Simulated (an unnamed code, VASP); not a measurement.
## One calculation of MgF2, two programs

```
Mg F
1.0
     4.76068    0.00000    0.00000
     0.00000    4.76068    0.00000
     0.00000    0.00000    3.13750
Mg F
2 4
Cartesian
  0.0000 0.0000 0.0000
  2.3803 2.3803 1.5687
  1.4528 1.4528 0.0000
  0.9276 3.8331 1.5687
  3.8331 0.9276 1.5687
  3.3079 3.3079 0.0000
```

Change from the starting cell: hydrostatic strain +3.0%.

Alike in both runs: task single point; functional PBE; k mesh 6 × 6 × 8; occupations fermi-dirac, width 0.02 eV; no spin polarisation.

```csv
,VASP,unnamed code
version,VASP 6.6.1,unnamed code
potentials or method,"VASP PAW PBE potentials, release 64 (Mg, F)","plane waves, PAW"
plane-wave cutoff (eV),600,420
valence electrons in the cell,32,48
```

|  | VASP | unnamed code | unnamed code less VASP |
| --- | --- | --- | --- |
| gap on the k mesh at the Fermi level (eV) | 6.53 | 6.57 | +0.039 |
| pressure (GPa) | -4.3 | -3.4 | +0.94 |
| traceless stress, the component that is largest in VASP (GPa) | -0.53 | -0.46 | +0.066 |
| rms of the force components (eV/Å) | 0.013 | 0.015 | +0.0014 |

Atom by atom the forces differ by 0.001 eV/Å (rms over components). VASP's potentials hold 32 valence electrons a cell and the unnamed code's 48, so a difference there can come from the potentials and not from the codes.

Run times:

|  | VASP | unnamed code |
| --- | --- | --- |
| wall time | not given | 2.3 s |
| run on | 1 core | 2 threads |
| processor | Intel Xeon Platinum 8488C (Sapphire Rapids) | AMD EPYC 7R13 (Zen 3) |
| launch command | `mpirun -np 1 vasp_std > vasp.out` | `dft run input.yaml --threads 2 --pin off --max-ram 29491MiB --backend cpu --events-out ev --progress --plain --runs-dir out` |

Each time is that of a single run on a host shared with other jobs, which can slow it. A run may also have computed things that aren't shown. The unnamed code was a development build. These times show the scale of the cost.
